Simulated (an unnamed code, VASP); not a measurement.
# Au: VASP beside the unnamed code

```
CELL_PARAMETERS angstrom
2.94010 0.00000 0.00000
-1.47005 2.54620 0.00000
0.00000 0.00000 28.00290
ATOMIC_POSITIONS crystal
Au 0.16667 0.33333 0.28568
Au 0.50000 0.00000 0.37141
Au 0.83333 0.66667 0.45714
Au 0.16667 0.33333 0.54286
Au 0.50000 0.00000 0.62859
Au 0.83333 0.66667 0.71432
```

Alike in both runs: task single point; functional PBE; k mesh 13 × 13 × 1; occupations fermi-dirac, width 0.05 eV; no spin polarisation.

|  | VASP | unnamed code |
| --- | --- | --- |
| version | VASP 6.6.1 | unnamed code |
| potentials or method | VASP PAW PBE potentials, release 64 (Au), cutoff 520 eV | all-electron LAPW, scalar-relativistic |

```csv
,VASP,unnamed code,unnamed code less VASP
rms of the force components (eV/Å),0.033,0.034,+0.0011
```

Atom by atom the forces differ by 0.002 eV/Å (rms over components). The unnamed code ran all-electron here, and VASP with PAW potentials.

Neither program's run includes spin-orbit coupling.

How long it took:

|  | VASP | unnamed code |
| --- | --- | --- |
| wall time | not given | 101 s |
| run on | 1 core | 2 threads |
| processor | Intel Xeon 6975P-C (Granite Rapids) | Intel Xeon 6975P-C (Granite Rapids) |
| launch command | `mpirun -np 1 vasp_std > vasp.out` | `dft run input.yaml --threads 2 --pin off --max-ram 4096MiB --backend cpu --events-out ev --progress --plain --runs-dir out` |

Each run was timed once on a host shared with other jobs, which can slow it. A time includes anything else that the run computed. The unnamed code was a development build. These times show the scale of the cost.
